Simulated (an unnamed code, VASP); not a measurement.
One calculation of AlGa2N3, two programs

```xyz
6
Lattice="3.1504 0.0000 0.0000 -1.5752 2.7284 0.0000 0.0000 0.0000 7.7182" Properties=species:S:1:pos:R:3 pbc="T T T"
Al    0.0000    0.0000   -0.0020
N     0.0000    0.0000    1.8825
N     0.0000    1.8189    4.4998
N     1.5752    0.9095    7.1246
Ga    0.0000    1.8189    2.5551
Ga    1.5752    0.9095    5.1650
```

Alike in both runs: functional r2SCAN; k mesh 12 × 12 × 4; occupations gaussian, width 0.02 eV; no spin polarisation.

The unnamed code relaxed the structure, and its values are those at the end. VASP's run is a single point on that final structure, the one shown.

```csv
,VASP,unnamed code
version,VASP 6.6.1,unnamed code
potentials or method,"VASP PAW PBE potentials, release 64 (Al, N, Ga_d)","scalar-relativistic, plane waves, PAW"
plane-wave cutoff (eV),520,500
valence electrons in the cell,44,44
```

The unnamed code gave:

| Quantity | Value |
| --- | --- |
| gap on the k mesh at the Fermi level (eV) | 2.81 |
| least direct gap on the mesh (eV) | 2.81 |
| pressure (GPa) | 0.0 |
| rms of the force components (eV/Å) | 0.001 |

Problem. What did VASP give for the same quantities?

Solution. gap on the k mesh at the Fermi level (eV): 2.81; least direct gap on the mesh (eV): 2.81; pressure (GPa): 0.7; rms of the force components (eV/Å): 0.024.

VASP's potentials were made for PBE, not for r2SCAN.

How long it took:

- unnamed code: 38 s of wall time on 2 threads of an Intel Xeon Gold 6455B (Sapphire Rapids), started by `dft run input.yaml --threads 2 --pin off --max-ram 5120MiB --backend cpu --events-out ev --progress --plain --runs-dir out`.

Each run was timed once on a host shared with other jobs, which can slow it. The unnamed code's time covers its whole relaxation, of 6 steps. The unnamed code was a development build. These times show the scale of the cost.
